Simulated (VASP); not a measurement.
A run of VASP 6.6.1:

INCAR

```
SYSTEM = Sn2GeTe4
PREC = Accurate
ENCUT = 500
EDIFF = 1E-6
ISMEAR = 0
SIGMA = 0.2
LREAL = .FALSE.
LASPH = .TRUE.
NELM = 120
ALGO = Normal
ISIF = 2
LWAVE = .FALSE.
LCHARG = .TRUE.
GGA = PE
LELF = .TRUE.
LVHAR = .TRUE.
NBANDS = 42
GGA_COMPAT = .FALSE.
```

The input KPOINTS:

```
regular mesh
0
G
  3 3 3
  0 0 0
```

POSCAR

```
Sn2GeTe4
1.0
    2.6064667500      1.5048442798      9.3998811210
   -2.6064667500      1.5048442798      9.3998811210
    0.0000000000     -3.0096885595      9.3998811210
Sn Ge Te
2 1 4
Direct
    0.3937873769      0.3937873769      0.3937873769
    0.6062126231      0.6062126231      0.6062126231
    0.5000000000      0.5000000000      0.5000000000
    0.8643769188      0.8643769188      0.8643769188
    0.7226738503      0.7226738503      0.7226738503
    0.2773261497      0.2773261497      0.2773261497
    0.1356230812      0.1356230812      0.1356230812
```

Potentials or basis: VASP PAW PBE potentials, release 64 (Sn_d, Ge_d, Te).

Command:

```bash
$ cat potpaw_PBE.64/Sn_d/POTCAR potpaw_PBE.64/Ge_d/POTCAR potpaw_PBE.64/Te/POTCAR > POTCAR
$ mpirun -np 1 vasp_std > vasp.out
```

Hardware: 1 thread of Intel Xeon 8481C, with other jobs on the host.

Question: How long does it take, and how much memory?

Answer: Run time: 3.8 min on 1 thread of Intel Xeon 8481C, with other jobs on the host, peak memory 0.7 GiB. Counts: scf iterations 15, k points 6.
